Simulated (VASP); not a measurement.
Here is a VASP 6.6.1 calculation.

Contents of INCAR:

```
  PREC = Accurate
  ENCUT = 600
  EDIFF = 1E-6
  ISMEAR = 0
  SIGMA = 0.1
  LREAL = False
  LASPH = True
  NELM = 200
  ALGO = Normal
  ISIF = 2
  LWAVE = False
  LCHARG = False
  ISPIN = 2
  MAGMOM = 0 0 0 0 0 0 1 1 1 1
  LORBIT = 11
  GGA = PE
  NBANDS = 34
  GGA_COMPAT = False
```

KPOINTS

```
Automatic mesh
0
Gamma
  4 6 2
```

The input POSCAR:

```
Al3N2
1.0
    5.3138227753      0.0000000000      0.0000000000
    0.0000000000      2.7862765545      0.0000000000
   -0.7201406920      0.0000000000      7.7971811092
Al N
6 4
Direct
    0.7598710850      0.2500000000      0.9709922398
    0.2401289150      0.7500000000      0.0290077602
    0.3982575810      0.7500000000      0.7129319141
    0.8928144566      0.7500000000      0.6311599640
    0.6017424190      0.2500000000      0.2870680859
    0.1071855434      0.2500000000      0.3688400360
    0.3265921371      0.7500000000      0.2788894479
    0.8355062257      0.7500000000      0.3813413271
    0.1644937743      0.2500000000      0.6186586729
    0.6734078629      0.2500000000      0.7211105521
```

Potentials or basis: VASP PAW PBE potentials, release 64 (Al, N).

Launch:

```bash
$ cat potpaw_PBE.64/Al/POTCAR potpaw_PBE.64/N/POTCAR > POTCAR
$ mpirun -np 1 vasp_std > vasp.out
```

Q: What does it give for the band gap on the k mesh?

A: Zero (filled and empty bands overlap).

Q: What does it give for the pressure?

A: -0.4 GPa.

Q: Estimate the largest force.

A: 0.160 eV/Å.

Forces on the atoms (eV/Å):
```
Al  -0.125  0.000 -0.101
Al   0.125  0.000  0.101
Al   0.055  0.000  0.051
Al   0.089  0.000  0.025
Al  -0.055  0.000 -0.051
Al  -0.089  0.000 -0.025
N   -0.070  0.000  0.137
N   -0.152  0.000  0.035
N    0.152  0.000 -0.035
N    0.070  0.000 -0.137
```

Caveat: the k points lie up to 0.40 Å⁻¹ apart, too coarse for converged energies and pressures of a metal.

The PBE single point behind this (10 atoms in its input) took 5.8 min of wall time on one MPI rank of virtual AMD Turin. The host was shared with other jobs.
